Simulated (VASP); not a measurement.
# MnS (Fm-3m) in VASP: single point with PBE+U

Aim: the single point of MnS with PBE+U.

All numbers are computed with VASP 6.6.1; they aren't measurements. Logs are shortened: lines on timing, memory, paths and dates and some standing lists are left out, and cuts for length are marked.

## 1. The cell of the first run

It takes space group Fm-3m (No. 225, cubic). The conventional cell has a = 5.209 Å, b = 5.209 Å, c = 5.209 Å, α = 90.00°, β = 90.00°, γ = 90.00°. S (site symmetry m-3m) has 6 Mn at 2.60 Å within 3.4 Å. Within 3.4 Å of Mn (site symmetry m-3m) lie 6 S at 2.60 Å.

## 2. Single point, PBE+U, collinear spin, antiferromagnetic start

The input, INCAR:

```
SYSTEM = MnS
PREC = Accurate
ENCUT = 520
EDIFF = 1E-6
ISMEAR = -1
SIGMA = 0.1
LREAL = .FALSE.
LASPH = .TRUE.
NELM = 150
ALGO = Normal
ISIF = 2
LWAVE = .FALSE.
LCHARG = .FALSE.
ISPIN = 2
MAGMOM = 0.04 -0.04 4.93 -4.93
LORBIT = 11
LMAXMIX = 4
LDAU = .TRUE.
LDAUTYPE = 2
LDAUL = -1 2
LDAUU = 0 4.2
LDAUJ = 0 0
LDAUPRINT = 1
GGA = PE
ISYM = 0
NBANDS = 31
```

The input, KPOINTS:

```
Automatic mesh
0
G
  4 6 7
  0 0 0
```

The input, POSCAR:

```
MnS
1.0
   -2.6045000000     -2.6045000000     -5.2090000000
    2.6045000000     -2.6045000000      0.0000000000
   -2.6045000000     -2.6045000000      0.0000000000
S Mn
2 2
Direct
    0.0000000000      0.5000000000      0.5000000000
    0.5000000000      0.0000000000      0.5000000000
    0.0000000000      0.0000000000      0.0000000000
    0.5000000000      0.5000000000      0.0000000000
```

Potentials or basis: VASP PAW PBE potentials, release 64 (S, Mn_pv).

Started as:

```console
cat potpaw_PBE.64/S/POTCAR potpaw_PBE.64/Mn_pv/POTCAR > POTCAR
mpirun -np 1 vasp_std > vasp.out
```

OUTCAR:

```text
SYSTEM = MnS
   PREC = Accurate
   ENCUT = 520
   EDIFF = 1E-6
   ISMEAR = -1
   LREAL = .FALSE.
   LASPH = .TRUE.
   NELM = 150
   ISIF = 2
   ISPIN = 2
   LORBIT = 11
   GGA = PE
   ISYM = 0

 ion  position               nearest neighbor table
   1  0.000  0.500  0.500-   3 2.60   3 2.60   4 2.60   3 2.60   3 2.60   4 2.60
   2  0.500  0.000  0.500-   4 2.60   3 2.60   4 2.60   4 2.60   4 2.60   3 2.60
   3  0.000  0.000  0.000-   1 2.60   1 2.60   2 2.60   1 2.60   1 2.60   2 2.60
   4  0.500  0.500  0.000-   2 2.60   1 2.60   2 2.60   2 2.60   2 2.60   1 2.60

IMPORTANT INFORMATION: All symmetrisations will be switched off!
NOSYMM: (Re-)initialisation of all symmetry stuff for point group C_1.

----------------------------------------------------------------------------------------

                                     Primitive cell

  volume of cell :      70.6697

  direct lattice vectors                    reciprocal lattice vectors
    -2.604500000 -2.604500000 -5.209000000     0.000000000  0.000000000 -0.191975427
     2.604500000 -2.604500000  0.000000000     0.191975427 -0.191975427  0.000000000
    -2.604500000 -2.604500000  0.000000000    -0.191975427 -0.191975427  0.191975427

  length of vectors
     6.379696035  3.683319223  3.683319223     0.191975427  0.271494253  0.332511194

  position of ions in fractional coordinates (direct lattice)
     0.000000000  0.500000000  0.500000000
     0.500000000  0.000000000  0.500000000
     0.000000000  0.000000000  0.000000000
     0.500000000  0.500000000  0.000000000

  ion indices of the primitive-cell ions
   primitive index   ion index
                 1           1
                 2           2
                 3           3
                 4           4

----------------------------------------------------------------------------------------

 KPOINTS: Automatic mesh

Automatic generation of k-mesh.
 Grid dimensions read from file:
 generate k-points for:    4    6    7

 Generating k-lattice:

  Cartesian coordinates                     Fractional coordinates (reciprocal lattice)
     0.000000000  0.000000000 -0.047993857     0.250000000  0.000000000  0.000000000
     0.031995905 -0.031995905  0.000000000     0.000000000  0.166666667  0.000000000
    -0.027425061 -0.027425061  0.027425061     0.000000000  0.000000000  0.142857143

[... 181 lines left out ...]
  o =  0.9323  v =  0.0000  0.0000  0.0000  0.0000  0.0000  0.0005  0.7119 -0.0001  0.7023  0.0000      0.0000  0.0000  0.0000  0.0000  0.0000  0.0000  0.0000  0.0000  0.0000  0.0000
  o =  0.9323  v =  0.0000  0.0000  0.0000  0.0000  0.0000  0.0000 -0.7023 -0.0000  0.7119 -0.0001      0.0000  0.0000  0.0000  0.0000  0.0000  0.0000  0.0000  0.0000  0.0000  0.0000
  o =  0.9342  v =  0.0000  0.0000  0.0000  0.0000  0.0000 -1.0000  0.0003 -0.0001  0.0003 -0.0000      0.0000  0.0000  0.0000  0.0000  0.0000  0.0000  0.0000  0.0000  0.0000  0.0000
  o =  0.9551  v =  0.0000  0.0000  0.0000  0.0000  0.0000  0.0001 -0.0001 -1.0000 -0.0001 -0.0000      0.0000  0.0000  0.0000  0.0000  0.0000  0.0000  0.0000  0.0000  0.0000  0.0000
  o =  0.9555  v =  0.0000  0.0000  0.0000  0.0000  0.0000  0.0000  0.0000  0.0000 -0.0000 -1.0000      0.0000  0.0000  0.0000  0.0000  0.0000  0.0000  0.0000  0.0000  0.0000  0.0000

 number of electron      37.9999988 magnetization       0.0000000

 Free energy of the ion-electron system (eV)
  ---------------------------------------------------
  ext. energy  EPLUGINS =         0.00000000
  ---------------------------------------------------
  free energy    TOTEN  =       -25.83899471 eV

  energy without entropy =      -25.83882382  energy(sigma->0) =      -25.83890926

 E-fermi :   7.0228     XC(G=0): -10.6003

 val. band max:        6.3823898564   @ k =   0.5000   0.5000   0.0000
 cond. band min:       7.6723653661   @ k =   0.5000   0.5000   0.4286
 fundamental gap:      1.2899755097
 Fermi energy:         7.0228339536

 spin component 1

 k-point     1 :       0.0000    0.0000    0.0000
  band No.  band energies     occupation
      1     -44.2935      1.00000
      2     -44.2872      1.00000
      3     -44.2870      1.00000
      4     -39.4099      1.00000
      5     -39.4016      1.00000
      6     -39.4014      1.00000
[... 1625 lines left out ...]
     30      14.5766      0.00000
     31      14.7784      0.00000

 [... further k-points ...]

------------------------ aborting loop because EDIFF is reached ----------------------------------------

  FORCE on cell =-STRESS in cart. coord.  units (eV):
  Direction    XX          YY          ZZ          XY          YZ          ZX
  --------------------------------------------------------------------------------------
  -------------------------------------------------------------------------------------
  Total        1.6709235      1.6709244      1.6727246     -0.0046479      0.0002424      0.0002443
  in kB       37.8821014     37.8821224     37.9229349     -0.1053742      0.0054957      0.0055375
  external PRESSURE =      37.8957196 kB  Pullay stress =       0.0000000 kB

 VOLUME and BASIS-vectors are now :
 -----------------------------------------------------------------------------
  energy-cutoff  :      520.00
  volume of cell :       70.67
      direct lattice vectors                 reciprocal lattice vectors
    -2.604500000 -2.604500000 -5.209000000     0.000000000  0.000000000 -0.191975427
     2.604500000 -2.604500000  0.000000000     0.191975427 -0.191975427  0.000000000
    -2.604500000 -2.604500000  0.000000000    -0.191975427 -0.191975427  0.191975427

 POSITION                                       TOTAL-FORCE (eV/Angst)
 -----------------------------------------------------------------------------------
      0.00000     -2.60450      0.00000        -0.000000      0.000001     -0.000000
     -2.60450     -2.60450     -2.60450         0.000000     -0.000000     -0.000000
      0.00000      0.00000      0.00000        -0.000000     -0.000000      0.000001
      0.00000     -2.60450     -2.60450         0.000000     -0.000000     -0.000000
 -----------------------------------------------------------------------------------
    total drift:                               -0.000000      0.000000      0.000000

  FREE ENERGIE OF THE ION-ELECTRON SYSTEM (eV)
  ---------------------------------------------------
  free  energy   TOTEN  =       -25.8389947117 eV

  energy  without entropy=      -25.8388238177  energy(sigma->0) =      -25.83890926

 total charge

# of ion       s       p       d       tot
------------------------------------------
    1        1.320   2.466   0.000   3.786
    2        1.320   2.466   0.000   3.786
    3        0.218   6.171   4.891  11.280
    4        0.218   6.171   4.891  11.280
--------------------------------------------------
tot          3.077  17.273   9.782  30.133

 magnetization (x)

# of ion       s       p       d       tot
------------------------------------------
    1        0.007   0.020   0.000   0.027
    2       -0.007  -0.020   0.000  -0.027
    3        0.040   0.036   4.501   4.577
    4       -0.040  -0.036  -4.501  -4.577
--------------------------------------------------
tot          0.000   0.000   0.000   0.000
```

OSZICAR:

```text
N       E                     dE             d eps       ncg     rms          rms(c)
DAV:   1     0.391994732928E+03    0.39199E+03   -0.20552E+04 11024   0.132E+03
DAV:   2     0.165471917914E+01   -0.39034E+03   -0.37244E+03 10930   0.388E+02
DAV:   3    -0.248378085534E+02   -0.26493E+02   -0.26084E+02 12552   0.108E+02
DAV:   4    -0.254169353894E+02   -0.57913E+00   -0.57815E+00 12288   0.161E+01
DAV:   5    -0.254275495980E+02   -0.10614E-01   -0.10613E-01 12967   0.238E+00    0.156E+01
DAV:   6    -0.249246591578E+02    0.50289E+00   -0.98260E+00 11156   0.347E+01    0.155E+01
DAV:   7    -0.257409886910E+02   -0.81633E+00   -0.22839E+00 11959   0.969E+00    0.932E+00
DAV:   8    -0.258006643426E+02   -0.59676E-01   -0.24460E-01 12260   0.379E+00    0.502E+00
DAV:   9    -0.258311850291E+02   -0.30521E-01   -0.36088E-02 12188   0.180E+00    0.479E-01
DAV:  10    -0.258384074851E+02   -0.72225E-02   -0.80087E-03 12717   0.130E+00    0.306E-01
DAV:  11    -0.258388588743E+02   -0.45139E-03   -0.98459E-04 12522   0.226E-01    0.168E-01
DAV:  12    -0.258388948544E+02   -0.35980E-04   -0.17445E-04 12165   0.104E-01    0.923E-02
DAV:  13    -0.258390027965E+02   -0.10794E-03   -0.59254E-05 11826   0.620E-02    0.281E-02
DAV:  14    -0.258389943914E+02    0.84051E-05   -0.31860E-05 11842   0.280E-02    0.915E-03
DAV:  15    -0.258389947117E+02   -0.32025E-06   -0.49799E-06 12958   0.116E-02
   1 F= -.25838995E+02 E0= -.25838909E+02  d E =-.170894E-03  mag=     0.0000
```

stdout:

```text
POSCAR found type information on POSCAR S Mn
 POSCAR found :  2 types and       4 ions
 scaLAPACK will be used
 LDA part: xc-table for (Slater+PW92), standard interpolation
 -----------------------------------------------------------------------------
|                                                                             |
|           W    W    AA    RRRRR   N    N  II  N    N   GGGG   !!!           |
|           W    W   A  A   R    R  NN   N  II  NN   N  G    G  !!!           |
|           W    W  A    A  R    R  N N  N  II  N N  N  G       !!!           |
|           W WW W  AAAAAA  RRRRR   N  N N  II  N  N N  G  GGG   !            |
|           WW  WW  A    A  R   R   N   NN  II  N   NN  G    G                |
|           W    W  A    A  R    R  N    N  II  N    N   GGGG   !!!           |
|                                                                             |
|     Your reciprocal lattice and k-lattice belong to different lattice       |
|     classes:                                                                |
|                                                                             |
|        The reciprocal lattice is simple tetragonal,                         |
|        whereas your k-lattice is simple monoclinic.                         |
|                                                                             |
|     Results are often still useful ...                                      |
|                                                                             |
 -----------------------------------------------------------------------------

 POSCAR, INCAR and KPOINTS ok, starting setup
 FFT: planning ... GRIDC
 FFT: planning ... GRID_SOFT
 FFT: planning ... GRID
 WAVECAR not read
 entering main loop
```

It took 4.8 min on 1 thread of Intel Xeon (Emerald Rapids), shared host; peak memory 0.39 GiB.

Results:

- Free energy: -25.8390 eV
- Pressure: 3.8 GPa
- Band gap on the k mesh: 1.29 eV
- Net moment: 0.00 μB per cell
- Site moments: S +0.03, -0.03; Mn +4.58, -4.58 μB
- Valence electrons inside the program's atomic spheres: S 3.79; Mn 11.28

Levels at points of the mesh, in eV from the valence-band top:
Spin up:
```csv
k point,band 17,band 18,band 19,band 20,band 21,band 22
"(0.00, 0.00, 0.00)",-1.29,-1.29,-1.29,1.29,1.44,2.43
"(0.50, 0.00, 0.00)",-2.30,-1.84,-1.84,1.32,2.42,2.99
"(0.00, 0.50, 0.00)",-2.60,-2.56,-0.11,2.84,3.08,3.28
"(0.50, 0.50, 0.00)",-2.29,-0.20,0.00,3.30,3.46,3.50
```
Spin down:
| k point | band 16 | band 17 | band 18 | band 19 | band 20 | band 21 | band 22 | band 23 |
| --- | --- | --- | --- | --- | --- | --- | --- | --- |
| (0.00, 0.00, 0.00) | -2.90 | -1.29 | -1.29 | -1.29 | 1.29 | 1.44 | 2.43 | 2.88 |
| (0.50, 0.00, 0.00) | -2.36 | -2.30 | -1.84 | -1.84 | 1.32 | 2.42 | 2.99 | 3.46 |
| (0.00, 0.50, 0.00) | -3.37 | -2.60 | -2.56 | -0.11 | 2.84 | 3.08 | 3.28 | 3.47 |
| (0.50, 0.50, 0.00) | -2.50 | -2.29 | -0.20 | 0.00 | 3.30 | 3.46 | 3.50 | 3.51 |

Eigenvalues of the final occupation matrices:
```
    site  spin  trace               eigenvalues
site 3 d     1   4.71  0.93 0.93 0.93 0.96 0.96
site 3 d     2   0.20  0.02 0.02 0.02 0.07 0.08
site 4 d     1   0.20  0.02 0.02 0.02 0.07 0.08
site 4 d     2   4.71  0.93 0.93 0.93 0.96 0.96
```

Caveat: the cell stands under pressure; the antiferromagnetic order is the one typed at the start, and another may lie lower.
